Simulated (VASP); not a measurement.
Here is a VASP 6.6.1 calculation.

File INCAR:

```
SYSTEM = Ni
PREC = Accurate ; ENCUT = 520
EDIFF = 1E-7 ; ISMEAR = -1
SIGMA = 0.05 ; LREAL = .False.
LASPH = .True. ; NELM = 100
ALGO = Normal ; ISIF = 2
LWAVE = .False. ; LCHARG = .False.
NBANDS = 17
```

The input KPOINTS:

```
regular mesh
0
Gamma
  11 11 11
  0 0 0
```

File POSCAR:

```
Ni
1.0
    2.7674309400      0.0000000000      0.0000000000
    0.0000000000      2.7674309400      0.0000000000
    0.0000000000      0.0000000000      2.7674309400
Ni
2
Direct
    0.0000000000      0.0000000000      0.0000000000
    0.5000000000      0.5000000000      0.5000000000
```

Potentials or basis: VASP PAW LDA potentials, release 64 (Ni).

Command:

```console
$ cat potpaw_LDA.64/Ni/POTCAR > POTCAR
$ mpirun -np 1 vasp_std > vasp.out
```

Problem. Predict the band gap on the k mesh.

Solution. Zero (band 10 reaches 9.59 eV, above the bottom of band 11 at 9.03 eV).

Problem. What does it give for the pressure?

Solution. -12.0 GPa.

Caveat: the run has no spin polarisation. Spin polarisation is off, so any magnetic state and its effect on volume and gap are missing.

Cost: the LDA single point behind this (2 atoms in its input) took 6.8 s on one MPI rank of Intel Xeon 6975P-C (Granite Rapids). The host was shared, so the time is rough.
